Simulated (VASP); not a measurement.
**Rh: single point with LDA**

The system is Rh.

```
Rh
1.0
     2.66433    0.00000    0.00000
    -1.33217    2.30738    0.00000
     0.00000    0.00000    4.30977
Rh
2
Direct
  0.33333 0.66667 0.25000
  0.66667 0.33333 0.75000
```

This isn't the form of Rh at room conditions, which is fcc.

- Program: VASP 6.6.1
- Task: single point
- Functional: LDA
- Potentials or basis: VASP PAW LDA potentials, release 64 (Rh_pv)
- Cutoff: 500 eV
- k mesh: 9 × 9 × 4
- Occupations: gaussian, width 0.1 eV
- Spin: no spin polarisation
- Dipole correction: no
- Further INCAR settings: ALGO = Normal; EDIFF = 1e-06; NBANDS = 22

| Item | Value |
| --- | --- |
| Pressure | 1.0 GPa |
| Band gap on the k mesh | zero (bands 15 and 16 overlap by 2.24 eV) |

Levels at points of the mesh, in eV from the Fermi level:
```csv
k point,band 12,band 13,band 14,band 15,band 16,band 17,band 18,band 19
"(0.00, 0.00, 0.00)",-2.60,-2.60,-1.95,-1.95,0.24,0.24,0.74,9.05
"(0.00, 0.00, 0.50)",-3.27,-3.27,-3.27,-0.37,-0.37,-0.37,-0.37,15.06
```

Wall time 9 s on 1 thread of Intel(R) Xeon(R) Processor (Emerald Rapids), with other jobs on the host, peak memory 0.13 GiB.

Caveat: the k points lie up to 0.36 Å⁻¹ apart, too coarse for converged energies and pressures of a metal.
